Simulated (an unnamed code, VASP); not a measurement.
# One calculation of Sc, two programs

File INCAR:

```
PREC = Accurate ; ENCUT = 500
EDIFF = 1E-6 ; ISMEAR = 1
SIGMA = 0.2 ; LREAL = F
LASPH = T ; NELM = 120
ALGO = Normal ; ISIF = 2
LWAVE = F ; LCHARG = F
GGA = CA ; NBANDS = 18
GGA_COMPAT = F
```

KPOINTS

```
Automatic mesh
0
Gamma
  11 11 6
```

File POSCAR:

```
Sc
1.0
    3.2269060027      0.0000000000      0.0000000000
   -1.6134530014      2.7945825740      0.0000000000
    0.0000000000      0.0000000000      5.0094253455
Sc
2
Direct
    0.3333333333      0.6666666667      0.2500000000
    0.6666666667      0.3333333333      0.7500000000
```

Input for the unnamed code:

```yaml
crystal:
  lattice:
    - [3.2269060027, 0.0, 0.0]
    - [-1.6134530014, 2.794582574, 0.0]
    - [0.0, 0.0, 5.0094253455]
  atoms:
    - { symbol: Sc, position: [0.3333333333, 0.6666666667, 0.25] }
    - { symbol: Sc, position: [0.6666666667, 0.3333333333, 0.75] }
hamiltonian:
  xc: lda
  pseudopotentials:
    kind: paw
    paw:
      Sc: "pseudopotentials/Sc.paw"
basis:
  ecutwfc: 420
  fft_grid_basis: typed
kpoints:
  mp_grid: { grid: [11, 11, 6], shift: [0, 0, 0] }
magnetization:
  spin_polarized: false
scf:
  occupations: { method: methfessel_paxton, width: 0.2 }
  lower_state_search: "off"
output:
  stress: true
```

Alike in both runs: task single point; functional LDA; k mesh 11 × 11 × 6; occupations methfessel-paxton of order 1, width 0.2 eV; no spin polarisation.

|  | VASP | unnamed code |
| --- | --- | --- |
| version | VASP 6.6.1 | unnamed code |
| potentials or method | VASP PAW LDA potentials, release 64 (Sc_sv), cutoff 500 eV | plane waves (420 eV) with PAW, scalar-relativistic |
| valence electrons in the cell | 22 | 22 |

VASP gave:

* pressure (GPa): -0.1
* traceless stress, the component that is largest in VASP (GPa): -0.37

Question: What did the unnamed code give for the same quantities?

Answer: Pressure (GPa): -0.2; traceless stress, the component that is largest in VASP (GPa): -0.36.

LDA's correlation is that of Perdew and Zunger in VASP and of Perdew and Wang (1992) in the unnamed code.

How long it took:

|  | unnamed code | VASP |
| --- | --- | --- |
| wall time | 0.79 s | not given |
| run on | 2 threads | 1 core |
| processor | Arm Neoverse V2 | Intel Xeon 6975P-C (Granite Rapids) |
| launch command | `dft run input.yaml --threads 2 --pin off --max-ram 5120MiB --backend cpu --events-out ev --progress --plain --runs-dir out` | `mpirun -np 1 vasp_std > vasp.out` |

Each run was timed once on a shared host, so it is rough. A run may also have computed things that aren't shown. The unnamed code was a development build. These times show the scale of the cost.
